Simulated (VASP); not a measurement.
# Pt2Cl: relaxation of cell and atoms with PBE

The system is Pt2Cl.

```
CELL_PARAMETERS angstrom
0.00000 3.84919 3.84919
3.84919 0.00000 3.84919
3.84919 3.84919 0.00000
ATOMIC_POSITIONS crystal
Pt 0.62500 0.62500 0.12500
Pt 0.62500 0.12500 0.62500
Pt 0.62500 0.62500 0.62500
Pt 0.12500 0.62500 0.62500
Cl 0.25000 0.25000 0.25000
Cl 0.00000 0.00000 0.00000
```

The cell was generated, and may not be a known phase.

```yaml
Program: VASP 6.6.1
Task: relaxation of cell and atoms
Functional: PBE
Potentials_or_basis: VASP PAW PBE potentials, release 64 (Pt, Cl)
Cutoff: 500 eV
k_mesh: 4 × 4 × 4
Occupations: gaussian, width 0.2 eV
Spin: no spin polarisation
Dipole_correction: no
Further_INCAR_settings: ALGO = Normal; EDIFF = 1e-07; IBRION = 2; EDIFFG = -0.08; NSW = 36; ISIF = 3
```

```
Relaxed volume                        : 18.53 Å³/atom
Relaxed cell                          : a = 5.398 Å, b = 5.398 Å, c = 5.398 Å, α = 60.00°, β = 60.00°, γ = 60.00°
Space group after relaxing (to 0.1 Å) : Fd-3m (No. 227)
Energy gained by relaxing             : 4.5 meV/atom
Ionic steps                           : 3
Pressure after relaxing               : 0.0 GPa
Band gap on the k mesh                : zero (bands 27 and 28 overlap by 1.66 eV)
```

Step by step:
| step | energy change (eV) | largest force (eV/Å) | pressure (GPa) | volume (Å³) |
| --- | --- | --- | --- | --- |
| 1 | 0.0000 | 0.0000 | -2.91 | 114.06 |
| 2 | 0.0001 | 0.0000 | 3.26 | 108.46 |
| 3 | -0.0269 | 0.0000 | -0.01 | 111.20 |

Final structure:
```cif
data_structure
_symmetry_space_group_name_H-M 'P 1'
_symmetry_Int_Tables_number 1
_cell_length_a 5.3976
_cell_length_b 5.3976
_cell_length_c 5.3976
_cell_angle_alpha 60.000
_cell_angle_beta 60.000
_cell_angle_gamma 60.000
_cell_volume 111.20
loop_
_atom_site_label
_atom_site_type_symbol
_atom_site_fract_x
_atom_site_fract_y
_atom_site_fract_z
_atom_site_occupancy
Pt1 Pt 0.62500 0.62500 0.12500 1
Pt2 Pt 0.62500 0.12500 0.62500 1
Pt3 Pt 0.62500 0.62500 0.62500 1
Pt4 Pt 0.12500 0.62500 0.62500 1
Cl1 Cl 0.25000 0.25000 0.25000 1
Cl2 Cl 0.00000 0.00000 0.00000 1
```

Levels at points of the mesh, in eV from the Fermi level:
```
           k point  band 25  band 26  band 27  band 28  band 29  band 30
(0.00, 0.00, 0.00)    -0.46    -0.46     1.38     1.38     1.38     1.68
(0.50, 0.00, 0.00)    -0.61    -0.61    -0.01    -0.01     0.44     1.38
(0.50, 0.50, 0.00)    -0.53    -0.53    -0.08    -0.08    -0.07    -0.07
```

Run time: 64 s on 1 thread of Intel(R) Xeon(R) Processor (Emerald Rapids), with other jobs on the host, peak memory 0.26 GiB.

Caveat: spin-orbit coupling is left out, which moves the levels of the heavy elements.
